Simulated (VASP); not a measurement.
A run of VASP 6.6.1 is set up as follows.

Contents of INCAR:

```
ALGO = Normal
DIPOL = 0.5 0.5 0.299
EDIFF = 1E-7
ENCUT = 520
GGA = PE
IDIPOL = 3
ISIF = 2
ISMEAR = -1
LASPH = T
LCHARG = T
LDIPOL = T
LELF = T
LREAL = F
LVACPOTAV = T
LVHAR = T
LWAVE = F
NBANDS = 18
NELM = 100
PREC = Accurate
SIGMA = 0.02
```

Contents of KPOINTS:

```
k-points
0
Gamma
  12 12 1
```

The input POSCAR:

```
PtSe2
1.0
    3.6657583790      0.0000000000      0.0000000000
   -1.8328791895      3.1746398804      0.0000000000
    0.0000000000      0.0000000000     30.0620632936
Pt Se
1 2
Direct
    0.0000000000      0.0000000000      0.2993806484
    0.3333333333      0.6666666667      0.3438908956
    0.6666666667      0.3333333333      0.2548704011
```

Potentials or basis: VASP PAW PBE potentials, release 64 (Pt, Se).

Command:

```sh
$ cat potpaw_PBE.64/Pt/POTCAR potpaw_PBE.64/Se/POTCAR > POTCAR
$ mpirun -np 1 vasp_std > vasp.out
```

(1) Estimate the band gap on the k mesh.

(2) What does it give for the ionisation potential of the upper face?

## Answers

(1) 1.34 eV, indirect (least direct gap 1.66 eV).

(2) 5.57 eV.

Caveat: the cell differs from its parent crystal (strain -1.0%); spin-orbit coupling is left out, which moves the levels of the heavy elements.

Time and hardware: the PBE single point behind this (3 atoms in its input) needed 3.7 min of wall time on one MPI rank of Intel Xeon Platinum 8259CL (Skylake/Cascade Lake). The host was shared, so the time is rough.
